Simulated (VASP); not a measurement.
# HfCS2O in VASP: a series of runs, part 2 of 2

VASP 6.6.1. The steps go on from the part before.

### 4 Single point, PBE+D3(BJ)

File INCAR:

```
ALGO = Normal ; DIPOL = 0.5 0.5 0.349
EDIFF = 1E-6 ; ENCUT = 520
GGA = PE ; GGA_COMPAT = F
IDIPOL = 3 ; ISIF = 2
ISMEAR = 0 ; IVDW = 12
LASPH = T ; LCHARG = T
LDIPOL = T ; LELF = T
LREAL = F ; LVACPOTAV = T
LVHAR = T ; LWAVE = F
NBANDS = 24 ; NELM = 120
NELMDL = -8 ; PREC = Accurate
SIGMA = 0.05
```

File KPOINTS:

```
k-points
0
Gamma
  9 9 1
```

File POSCAR:

```
HfCS2O
1.0
    3.5128933307      0.0000000000      0.0000000000
   -1.7564466654      3.0422548652      0.0000000000
    0.0000000000      0.0000000000     22.0900026297
Hf S O C
1 2 1 1
Direct
    0.0000000000      0.0000000000      0.2521503238
    0.3333333333      0.6666666667      0.3232232585
    0.3333333333      0.6666666667      0.1810773890
    0.8333333333      1.0000000000      0.4680851697
    0.8333333333      1.0000000000      0.5201449191
```

Potentials or basis: VASP PAW PBE potentials, release 64 (Hf_pv, S, O, C).

Run with:

```console
cat potpaw_PBE.64/Hf_pv/POTCAR potpaw_PBE.64/S/POTCAR potpaw_PBE.64/O/POTCAR potpaw_PBE.64/C/POTCAR > POTCAR
mpirun -np 1 vasp_std > vasp.out
```

OUTCAR:

```text
EDIFF = 1E-6
   ENCUT = 520
   GGA = PE
   ISIF = 2
   ISMEAR = 0
   IVDW = 12
   LASPH = T
   LREAL = F
   NELM = 120
   NELMDL = -8
   PREC = Accurate
 IVDW          = 12

 ion  position               nearest neighbor table
   1  0.000  0.000  0.252-   2 2.56   2 2.56   2 2.56   3 2.56   3 2.56   3 2.56
   2  0.333  0.667  0.323-   1 2.56   1 2.56   1 2.56
   3  0.333  0.667  0.181-   1 2.56   1 2.56   1 2.56
   4  0.833  0.000  0.468-   5 1.15
   5  0.833  0.000  0.520-   4 1.15

  LATTYP: Found a hexagonal cell.
 ALAT       =     3.5128933307
 C/A-ratio  =     6.2882645586

  Lattice vectors:

 A1 = (   3.5128933307,   0.0000000000,   0.0000000000)
 A2 = (  -1.7564466654,   3.0422548652,   0.0000000000)
 A3 = (   0.0000000000,   0.0000000000,  22.0900026297)

Analysis of symmetry for initial positions (statically):
=====================================================================
 Subroutine PRICEL returns:
 Original cell was already a primitive cell.

 Routine SETGRP: Setting up the symmetry group for a
 hexagonal supercell.

 Subroutine GETGRP returns: Found  1 space group operations
 (whereof  1 operations were pure point group operations)
 out of a pool of 24 trial point group operations.

The static configuration has the point symmetry C_1 .

Analysis of symmetry for dynamics (positions and initial velocities):
=====================================================================
 Subroutine PRICEL returns:
 Original cell was already a primitive cell.

 Routine SETGRP: Setting up the symmetry group for a
 hexagonal supercell.

 Subroutine GETGRP returns: Found  1 space group operations
 (whereof  1 operations were pure point group operations)
 out of a pool of 24 trial point group operations.

The dynamic configuration has the point symmetry C_1 .

 Subroutine INISYM returns: Found  1 space group operations
 (whereof  1 operations are pure point group operations),
 and found     1 'primitive' translations

[... 126 lines left out ...]
   LHFCALC =     F    Hartree Fock is set to
   AEXX    =    0.0000 exact exchange contribution
   IVDW    =    12    specifies the selected vdW correction
   LEPSILON=     F    determine dielectric tensor
   LRPA    =     F    only Hartree local field effects (RPA)
 non-spin polarized calculation
 Gauss-broadening in eV      SIGMA  =   0.05
  energy-cutoff  :      520.00
  volume of cell :      236.08
 maximum number of plane-waves:      6479
 NGX is ok and might be reduce to    28
   NGX = 13   NGY = 13   NGZ = 83

 dipolmoment           0.000000      0.000000     -0.001720 electrons x Angstroem

 number of electron      31.9999999 magnetization

 dipolmoment           0.000000      0.000000      0.019774 electrons x Angstroem

 Free energy of the ion-electron system (eV)
  ---------------------------------------------------
  ext. energy  EPLUGINS =         0.00000000
  ---------------------------------------------------
  free energy    TOTEN  =       -37.01975505 eV

  energy without entropy =      -37.01975505  energy(sigma->0) =      -37.01975505

 E-fermi :  -3.1999     XC(G=0):  -4.3620

 val. band max:       -3.4686670714   @ k =  -0.2222   0.1111   0.0000
 cond. band min:      -2.3761343325   @ k =  -0.4444   0.4444   0.0000
 fundamental gap:      1.0925327389
 Fermi energy:        -3.1999158652

 k-point     1 :       0.0000    0.0000    0.0000
  band No.  band energies     occupation
      1     -33.6108      2.00000
      2     -33.5889      2.00000
      3     -33.5884      2.00000
      4     -26.2335      2.00000
      5     -16.0652      2.00000
      6     -14.6546      2.00000
[... 637 lines left out ...]
     23       2.7899      0.00000
     24       3.8139      0.00000

 [... further k-points ...]

------------------------ aborting loop because EDIFF is reached ----------------------------------------

 Edisp (eV)   -0.87213

 E8    (eV) :    -0.3697

  FORCE on cell =-STRESS in cart. coord.  units (eV):
  Direction    XX          YY          ZZ          XY          YZ          ZX
  --------------------------------------------------------------------------------------
  -------------------------------------------------------------------------------------
  Total      -0.19218    -0.19006    -1.21265     0.01892     0.01835     0.02917
  in kB      -1.30424    -1.28986    -8.22980     0.12837     0.12455     0.19799
  external pressure =       -3.61 kB  Pullay stress =        0.00 kB

 VOLUME and BASIS-vectors are now :
 -----------------------------------------------------------------------------
  energy-cutoff  :      520.00
  volume of cell :      236.08
      direct lattice vectors                 reciprocal lattice vectors
     3.512893331  0.000000000  0.000000000     0.284665632  0.164351779  0.000000000
    -1.756446665  3.042254865  0.000000000     0.000000000  0.328703558  0.000000000
     0.000000000  0.000000000 22.090002630     0.000000000  0.000000000  0.045269347

 POSITION                                       TOTAL-FORCE (eV/Angst)
 -----------------------------------------------------------------------------------
      0.00000      0.00000      5.57000        -0.000865     -0.000383      0.016672
     -0.00000      2.02817      7.14000        -0.012500     -0.007905     -0.067813
     -0.00000      2.02817      4.00000         0.001731      0.001118      0.068753
      2.92741      0.00000     10.34000         0.014029      0.008554      0.714672
      2.92741      0.00000     11.49000        -0.002395     -0.001385     -0.732284
 -----------------------------------------------------------------------------------
    total drift:                                0.000367     -0.000018     -0.000631

  FREE ENERGIE OF THE ION-ELECTRON SYSTEM (eV)
  ---------------------------------------------------
  free  energy   TOTEN  =       -37.8918875662 eV

  energy  without entropy=      -37.8918875662  energy(sigma->0) =      -37.89188757

 vacuum level on the upper side and lower side of the slab         3.754         3.419
```

OSZICAR:

```text
N       E                     dE             d eps       ncg     rms          rms(c)
DAV:   1     0.186210007630E+03    0.18621E+03   -0.14068E+04  2288   0.105E+03
DAV:   2    -0.193539983887E+02   -0.20556E+03   -0.19726E+03  2816   0.228E+02
DAV:   3    -0.392347746362E+02   -0.19881E+02   -0.19674E+02  2592   0.689E+01
[... 18 lines left out ...]
DAV:  22    -0.370197344763E+02   -0.11219E-04   -0.56921E-07  1896   0.367E-03    0.139E-03
DAV:  23    -0.370197518951E+02   -0.17419E-04   -0.19515E-06  2072   0.531E-03    0.225E-03
DAV:  24    -0.370197532404E+02   -0.13452E-05   -0.13641E-07  1872   0.181E-03    0.170E-03
DAV:  25    -0.370197542668E+02   -0.10264E-05   -0.90915E-08  1672   0.146E-03    0.660E-04
DAV:  26    -0.370197550513E+02   -0.78452E-06   -0.94718E-08  1656   0.120E-03
   1 F= -.37891888E+02 E0= -.37891888E+02  d E =-.497495E-15
```

stdout:

```text
POSCAR found type information on POSCAR HfS O C
 POSCAR found :  4 types and       5 ions
 scaLAPACK will be used
 LDA part: xc-table for (Slater+PW92), standard interpolation
 POSCAR, INCAR and KPOINTS ok, starting setup
 FFT: planning ... GRIDC
 FFT: planning ... GRID_SOFT
 FFT: planning ... GRID
 WAVECAR not read
 entering main loop
 -----------------------------------------------------------------------------
|                                                                             |
|           W    W    AA    RRRRR   N    N  II  N    N   GGGG   !!!           |
|           W    W   A  A   R    R  NN   N  II  NN   N  G    G  !!!           |
|           W    W  A    A  R    R  N N  N  II  N N  N  G       !!!           |
|           W WW W  AAAAAA  RRRRR   N  N N  II  N  N N  G  GGG   !            |
|           WW  WW  A    A  R   R   N   NN  II  N   NN  G    G                |
|           W    W  A    A  R    R  N    N  II  N    N   GGGG   !!!           |
|                                                                             |
|     Did not find any points to average over, which means that no vacuum     |
|     field-free region was found. Please increase the size of  your cell     |
|     in the dimension of the dipole correction to obtain accurate            |
|     workfunction values.                                                    |
|                                                                             |
 -----------------------------------------------------------------------------
```

Run time: 5.6 min. Hardware: 1 thread of Intel Xeon Platinum 8488C (Sapphire Rapids), shared host; peak memory 0.54 GiB.

Results:

```yaml
Free_energy: -37.8919 eV
Largest_force: 0.732 eV/Å
Band_gap_on_the_k_mesh: 1.09 eV (least direct gap 1.42 eV)
Dispersion_energy_per_atom: -0.174 eV
```

Forces in eV/Å, atoms in the order of the input:
```
Hf  -0.001  0.000  0.017
S   -0.013 -0.008 -0.068
S    0.002  0.001  0.069
O    0.014  0.009  0.715
C   -0.002 -0.001 -0.732
```

Caveat: spin-orbit coupling is left out, which moves the levels of the heavy elements.

### 5 Overview

| cell | gap on the mesh (eV) | largest force (eV/Å) |
| --- | --- | --- |
| as given, atomic positions A | 1.08 | 0.79 |
| as given, atomic positions B | 1.09 | 0.73 |
| as given, atomic positions C | 1.09 | 0.73 |

Alike in all rows: task single point; level PBE+D3(BJ); potentials or basis VASP PAW PBE potentials, release 64 (Hf_pv, S, O, C); no spin polarisation; k mesh 9 × 9 × 1; cutoff (eV) 520; smearing gaussian 0.05 eV.

Caveats: spin-orbit coupling is left out, which moves the levels of the heavy elements.

Total energies depend on the potentials used, so only differences within one code and one set of settings carry meaning.
